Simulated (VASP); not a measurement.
Here is a VASP 6.6.1 calculation.

The input INCAR:

```
SYSTEM = AlP
PREC = Accurate
ENCUT = 400
EDIFF = 1E-6
ISMEAR = 0
SIGMA = 0.02
LREAL = .False.
LASPH = .True.
NELM = 120
ALGO = Normal
ISIF = 2
LWAVE = .False.
LCHARG = .False.
LDIPOL = .True.
IDIPOL = 3
DIPOL = 0.5 0.5 0.500
GGA = PE
IVDW = 12
NBANDS = 11
GGA_COMPAT = .False.
NELMDL = -8
```

The input KPOINTS:

```
Automatic mesh
0
Gamma
  9 9 1
  0 0 0
```

The input POSCAR:

```
AlP
1.0
    4.0600000000      0.0000000000      0.0000000000
   -2.0300000000      3.5160631394      0.0000000000
    0.0000000000      0.0000000000     28.0000000000
Al P
1 1
Direct
    0.3333333333      0.6666666667      0.5178571429
    0.6666666667      0.3333333333      0.4821428571
```

Potentials or basis: VASP PAW PBE potentials, release 64 (Al, P).

Run with:

```bash
$ cat potpaw_PBE.64/Al/POTCAR potpaw_PBE.64/P/POTCAR > POTCAR
$ mpirun -np 1 vasp_std > vasp.out
```

Question: What does it give for the dispersion energy per atom?

Answer: -0.114 eV.

Question: Predict the band gap on the k mesh.

Answer: 0.99 eV (least direct gap 1.27 eV).

Question: Estimate the largest force.

Answer: 2.481 eV/Å.

Forces in eV/Å, atoms in the order of the input:
```
Al   0.000  0.000 -2.481
P    0.000  0.000  2.481
```

Cost: the PBE+D3(BJ) single point behind this (2 atoms in its input) needed 2.4 min on one MPI rank of Intel Xeon 8481C. The host was shared, so the time is rough.
